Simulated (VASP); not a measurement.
# In16HO24 (a cell with a defect) in VASP: notebook, part 2 of 2

VASP 6.6.1. Earlier steps stand in the parts before.

**4. Single point, r2SCAN**

Input file POSCAR:

```
In16HO24
1.0
   -5.1442825100      5.1442825100      5.1442825100
    5.1442825100     -5.1442825100      5.1442825100
    5.1442825100      5.1442825100     -5.1442825100
In O H
16 24 1
Direct
    0.2780648400      0.5244564400      0.7421742500
    0.7140936600      0.4602758400      0.2500067800
    0.0035183400      0.4969122300     -0.0000885900
   -0.0054115600     -0.0061159400      0.4967060000
    0.7466632200      0.2746387700      0.5316083600
    0.2216923200      0.7038944600      0.4627650500
    0.7989260200      0.0436793700      0.7644529500
    0.2174532500      0.9617406800      0.2502627800
    0.5290418800      0.7331645800      0.2515309800
    0.7525271300      0.7787284400      0.0257755900
    0.4981183200     -0.0035380500     -0.0047300700
    0.4931943700      0.4867525300      0.4932605900
    0.2507337200      0.2114063700      0.9656054500
    0.4656690900      0.2450585000      0.7156429000
    0.9651724700      0.2437123700      0.2178191000
    0.0297175200      0.7444727800      0.7828501900
    0.5274582100      0.7922931500      0.5738050600
    0.7670140700      0.5395909100      0.5352135900
    0.5059592300      0.2330200900      0.9637297100
    0.7704722500      0.7193451000      0.2544029900
    0.2277209400      0.4543148800      0.4606344700
    0.2722090300      0.0044286700      0.0440838700
    0.4571054100      0.4664586100      0.2320439000
    0.9613505700      0.7238952400      0.9946237100
    0.7334505300      0.2222205200      0.2722496700
    0.9553803700      0.4966568500      0.2278886300
    0.2299075400      0.9575234900      0.5048673200
    0.0525065000      0.2747376600      0.0145902200
    0.0325646400      0.4832998200      0.7602874400
    0.7324501300      0.9928232100      0.9597756000
    0.2819418600      0.7330962700      0.2387224200
    0.9906290900      0.9526874000      0.7274869700
    0.7296195000      0.2613186300      0.7729947200
    0.2552394600      0.7652522900      0.7270484200
    0.2263061100      0.2661692300      0.7329910100
    0.4896037200      0.7574346300      0.0196684200
    0.0065846500      0.0384534200      0.2715864800
    0.7467532700      0.0151190000      0.4852546300
    0.5429682000      0.5318005100      0.7651263600
    0.4621876900      0.2206394000      0.4558405800
    0.5081229900      0.8467370700      0.4949351600
```

Input file INCAR.step1:

```
SYSTEM = In16HO24
PREC = Accurate ; ENCUT = 580
ISMEAR = -1 ; SIGMA = 0.01
LREAL = Auto ; LASPH = .TRUE.
NELM = 120 ; NBANDS = 202
NELECT = 352.0 ; GGA = PE
ALGO = Normal ; EDIFF = 1E-5
LWAVE = .TRUE. ; LCHARG = .FALSE.
GGA_COMPAT = .FALSE.
```

Input file INCAR.step2:

```
SYSTEM = In16HO24
PREC = Accurate ; ENCUT = 580
EDIFF = 1E-6 ; ISMEAR = -1
SIGMA = 0.01 ; LREAL = Auto
LASPH = .TRUE. ; NELM = 120
ALGO = Normal ; ISIF = 2
LWAVE = .FALSE. ; LCHARG = .FALSE.
METAGGA = R2SCAN ; LMIXTAU = .TRUE.
NBANDS = 202 ; NELECT = 352.0
ISTART = 1 ; GGA_COMPAT = .FALSE.
```

Input file KPOINTS:

```
Automatic mesh
0
Gamma
  1 1 1
  0.25 0.25 0.25
```

Potentials or basis: VASP PAW PBE potentials, release 64 (In_d, O, H).

Command:

```console
$ cat potpaw_PBE.64/In_d/POTCAR potpaw_PBE.64/O/POTCAR potpaw_PBE.64/H/POTCAR > POTCAR
$ cp INCAR.step1 INCAR
$ mpirun -np 1 vasp_std > vasp.out
$ cp INCAR.step2 INCAR
$ mpirun -np 1 vasp_std > vasp.out
```

OUTCAR:

```text
SYSTEM = In16HO24
   PREC = Accurate
   ENCUT = 580
   EDIFF = 1E-6
   ISMEAR = -1
   LREAL = Auto
   LASPH = .TRUE.
   NELM = 120
   ISIF = 2
   METAGGA = R2SCAN
   NELECT = 352.0
   ISTART = 1

 ion  position               nearest neighbor table
   1  0.278  0.524  0.742-  35 2.16  29 2.16  36 2.20  21 2.21  34 2.26  39 2.28   6 3.37  12 3.39
                            14 3.42  16 3.44  11 3.44  10 3.47   9 3.73  15 3.84   4 3.87   3 3.88
   2  0.714  0.460  0.250-  26 2.15  20 2.18  19 2.22  18 2.23  25 2.25  23 2.26   9 3.36  12 3.38
                            11 3.39  13 3.40   5 3.42  15 3.43   6 3.71   4 3.89  16 3.90  14 3.91
   3  0.004  0.497  1.000-  24 2.19  28 2.20  29 2.20  26 2.21  33 2.22  31 2.26   7 3.31   6 3.37
[... 496 lines left out ...]
  in kB      -71.2245914    -75.4492215    -71.5354091      6.1185526      0.1171003     -4.1872492
  external PRESSURE =     -72.7364074 kB  Pullay stress =       0.0000000 kB

 VOLUME and BASIS-vectors are now :
 -----------------------------------------------------------------------------
  energy-cutoff  :      580.00
  volume of cell :      544.55
      direct lattice vectors                 reciprocal lattice vectors
    -5.144282510  5.144282510  5.144282510     0.000000000  0.097195284  0.097195284
     5.144282510 -5.144282510  5.144282510     0.097195284  0.000000000  0.097195284
     5.144282510  5.144282510 -5.144282510     0.097195284  0.097195284  0.000000000

 POSITION                                       TOTAL-FORCE (eV/Angst)
 -----------------------------------------------------------------------------------
      5.08546      2.55045      0.31044         0.022528      0.010645      0.017985
     -0.01961      2.59182      4.75518        -0.033470      0.004389      0.004240
      7.68198      2.60567     -2.56947         0.010736     -0.013050     -0.023729
      2.55157      2.55882      7.67407        -0.026948      0.017188      0.023627
      0.30652      5.16297      2.51912         0.027477     -0.018847     -0.000503
      4.86118     -0.09999      2.38089         0.007045      0.006418      0.008360
[... 33 lines left out ...]
      1.10238      3.58757      1.16768         0.021641      0.014039     -0.014388
      4.28801      0.80416      4.42370         0.067897      0.221833     -0.183153
 -----------------------------------------------------------------------------------
    total drift:                                0.004076      0.000809     -0.001078

  FREE ENERGIE OF THE ION-ELECTRON SYSTEM (eV)
  ---------------------------------------------------
  free  energy   TOTEN  =      -588.3887506837 eV

  energy  without entropy=     -588.3887506837  energy(sigma->0) =     -588.38875068
```

OUTCAR.step1:

```text
SYSTEM = In16HO24
   PREC = Accurate
   ENCUT = 580
   ISMEAR = -1
   LREAL = Auto
   LASPH = .TRUE.
   NELM = 120
[... 525 lines left out ...]
      4.86118     -0.09999      2.38089         0.002574      0.001432      0.003953
[... 33 lines left out ...]
      1.10238      3.58757      1.16768        -0.009765      0.000562      0.004932
      4.28801      0.80416      4.42370         0.012956     -0.102783      0.065596
 -----------------------------------------------------------------------------------
    total drift:                                0.003885      0.001209     -0.000360

  FREE ENERGIE OF THE ION-ELECTRON SYSTEM (eV)
  ---------------------------------------------------
  free  energy   TOTEN  =      -233.0578718693 eV

  energy  without entropy=     -233.0578718693  energy(sigma->0) =     -233.05787187
```

OSZICAR.step1:

```text
N       E                     dE             d eps       ncg     rms          rms(c)
DAV:   1     0.679104086835E+04    0.67910E+04   -0.15762E+05   404   0.266E+03
DAV:   2     0.170598817506E+04   -0.50851E+04   -0.49334E+04   404   0.817E+02
DAV:   3     0.212709029415E+02   -0.16847E+04   -0.15959E+04   420   0.366E+02
DAV:   4    -0.261760144956E+03   -0.28303E+03   -0.27729E+03   544   0.148E+02
DAV:   5    -0.272738222062E+03   -0.10978E+02   -0.10854E+02   528   0.332E+01    0.433E+01
DAV:   6    -0.232644085660E+03    0.40094E+02   -0.18885E+02   584   0.642E+01    0.367E+01
DAV:   7    -0.233360997601E+03   -0.71691E+00   -0.16999E+01   488   0.119E+01    0.936E+00
DAV:   8    -0.233125621457E+03    0.23538E+00   -0.14549E+00   632   0.408E+00    0.525E+00
DAV:   9    -0.233054321388E+03    0.71300E-01   -0.35232E-01   576   0.327E+00    0.933E-01
DAV:  10    -0.233052772098E+03    0.15493E-02   -0.86182E-02   544   0.160E+00    0.324E-01
DAV:  11    -0.233055822369E+03   -0.30503E-02   -0.14049E-02   640   0.483E-01    0.243E-01
DAV:  12    -0.233057139403E+03   -0.13170E-02   -0.16786E-03   496   0.174E-01    0.162E-01
DAV:  13    -0.233057864037E+03   -0.72463E-03   -0.98811E-04   536   0.154E-01    0.368E-02
DAV:  14    -0.233057863009E+03    0.10276E-05   -0.19286E-04   560   0.944E-02    0.314E-02
DAV:  15    -0.233057871869E+03   -0.88602E-05   -0.26108E-05   328   0.234E-02
   1 F= -.23305787E+03 E0= -.23305787E+03  d E =-.177703E-11
```

It took 27 min on 1 thread of Oxide Virtual Turin-like, shared host; peak memory 0.83 GiB.

What came out:

```yaml
Free_energy: -588.3888 eV
Largest_force: 0.331 eV/Å
```

Forces in eV/Å, atoms in the order of the input:
```
In   0.023  0.011  0.018
In  -0.033  0.004  0.004
In   0.011 -0.013 -0.024
In  -0.027  0.017  0.024
In   0.027 -0.019 -0.001
In   0.007  0.006  0.008
In   0.035  0.016  0.017
In   0.018 -0.014 -0.004
In  -0.026 -0.018  0.040
In   0.008 -0.001 -0.003
In  -0.011  0.001 -0.013
In   0.004  0.042 -0.034
In  -0.024  0.001 -0.008
In   0.004 -0.010 -0.006
In  -0.010 -0.026  0.002
In  -0.002  0.022  0.011
O   -0.094 -0.256  0.187
O   -0.012 -0.001 -0.025
O    0.025 -0.015 -0.033
O    0.042 -0.028 -0.038
O    0.012 -0.020  0.031
O   -0.014 -0.018 -0.011
O    0.021  0.035  0.028
O    0.010  0.030  0.011
O    0.027 -0.015  0.014
O   -0.009  0.041 -0.005
O   -0.029 -0.018 -0.002
O   -0.039 -0.044 -0.013
O    0.022 -0.008  0.009
O    0.012  0.013  0.043
O   -0.022  0.033 -0.018
O    0.030  0.002  0.019
O   -0.037 -0.009  0.019
O   -0.033 -0.003 -0.015
O   -0.018  0.006  0.017
O    0.003  0.041 -0.003
O    0.000 -0.025 -0.026
O   -0.002  0.037 -0.023
O    0.010 -0.032 -0.002
O    0.022  0.014 -0.014
H    0.068  0.222 -0.183
```

Levels at points of the mesh, in eV from the Fermi level:
```
           k point  band 173  band 174  band 175  band 176  band 177  band 178  band 179  band 180
(0.25, 0.25, 0.25)     -0.35     -0.34     -0.33     -0.30      3.63      3.76      3.81      3.84
```

Caveat: the k points lie up to 0.86 Å⁻¹ apart, too coarse for converged energies, forces and pressures; the cell carries a net charge on a neutralising background, which shifts energy and pressure; the cell is charged against a uniform background, so pressure and absolute levels hang on convention; the PAW data sets were made with another functional, which shifts forces and pressure a little; spin-orbit coupling is left out, which moves the levels of the heavy elements.
